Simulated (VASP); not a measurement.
The system is Pb.

```
Pb
1.0
     3.48000    0.00000    0.00000
    -1.74000    3.01377    0.00000
     0.00000    0.00000    5.59000
Pb
2
Cartesian
  0.0000 2.0092 1.3975
  1.7400 1.0046 4.1925
```

This isn't the form of Pb at room conditions, which is fcc.

```yaml
Program: VASP 6.6.1
Task: relaxation of cell and atoms
Functional: PBEsol
Potentials_or_basis: VASP PAW PBE potentials, release 64 (Pb_d)
Cutoff: 600 eV
k_mesh: 15 × 15 × 8
Occupations: gaussian, width 0.1 eV
Spin: no spin polarisation
```

At the start: pressure 1.1 GPa; volume 29.31 Å³/atom.

Task: Where does the relaxation end?

Result: Over 5 steps the energy falls by 5.0 meV/atom and the volume is 29.90 Å³/atom (+2.0 %); space group P6_3/mmc (No. 194, to 0.1 Å) before and after.

The path:
| step | energy change (eV) | largest force (eV/Å) | pressure (GPa) | volume (Å³) |
| --- | --- | --- | --- | --- |
| 1 | 0.0000 | 0.0000 | 1.05 | 58.63 |
| 2 | -0.0085 | 0.0000 | -0.38 | 60.27 |
| 3 | -0.0085 | 0.0000 | -0.29 | 60.17 |
| 4 | -0.0098 | 0.0000 | -0.08 | 59.88 |
| 5 | -0.0099 | 0.0000 | -0.01 | 59.79 |

Final structure:
```
Pb
1.0
     3.47200    0.00000    0.00000
    -1.73600    3.00684    0.00000
     0.00000    0.00000    5.72751
Pb
2
Direct
  0.33333 0.66667 0.25000
  0.66667 0.33333 0.75000
```

Caveat: the PAW data sets were made with another functional, which shifts forces and pressure a little.

Time and hardware: the PBEsol cell relaxation behind this (2 atoms in its input) took 12 min (wall time) on one MPI rank of Intel Xeon Platinum 8488C (Sapphire Rapids). The command was `mpirun -np 1 vasp_std > vasp.out`. The host was shared with other jobs.
